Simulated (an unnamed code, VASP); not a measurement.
**MnHg in VASP and in the unnamed code**

```
CELL_PARAMETERS angstrom
3.31500 3.31500 0.00000
3.31500 0.00000 3.31500
3.31500 0.00000 -3.31500
ATOMIC_POSITIONS crystal
Mn 0.50000 0.25000 0.75000
Mn 0.50000 0.75000 0.25000
Hg 0.00000 0.00000 0.00000
Hg 0.00000 0.50000 0.50000
```

Alike in both runs: task single point; functional PBE; k mesh 9 × 9 × 9; occupations fermi-dirac, width 0.1 eV; collinear spin.

```csv
,VASP,unnamed code
version,VASP 6.6.1,unnamed code
potentials or method,"VASP PAW PBE potentials, release 64 (Mn_pv, Hg), cutoff 520 eV","all-electron LAPW, scalar-relativistic"
```

The unnamed code gave:

| Quantity | Value |
| --- | --- |
| pressure (GPa) | -0.8 |
| net moment per atom (μB) | 0.00 |
| size of the moment on the site where the two differ most (μB) | 3.97 |

Task: Which values does VASP return?

Result: Pressure (GPa): -0.3; net moment per atom (μB): 0.00; size of the moment on the site where the two differ most (μB): 3.82.

Site moments also hang on the region over which each program counts them. The unnamed code ran all-electron here, and VASP with PAW potentials.

Spin-orbit coupling is off throughout.

Time and hardware:

|  | VASP | unnamed code |
| --- | --- | --- |
| wall time | not given | 15 s |
| run on | 1 core | 2 threads |
| processor | Intel Xeon 6975P-C (Granite Rapids) | Intel Xeon 6975P-C (Granite Rapids) |
| launch command | `mpirun -np 1 vasp_std > vasp.out` | `dft run input.yaml --threads 2 --pin off --max-ram 6144MiB --backend cpu --events-out ev --progress --plain --runs-dir out` |

Each run was timed once on a host shared with other jobs, which can slow it. A time includes anything else that the run computed. The unnamed code was a development build.
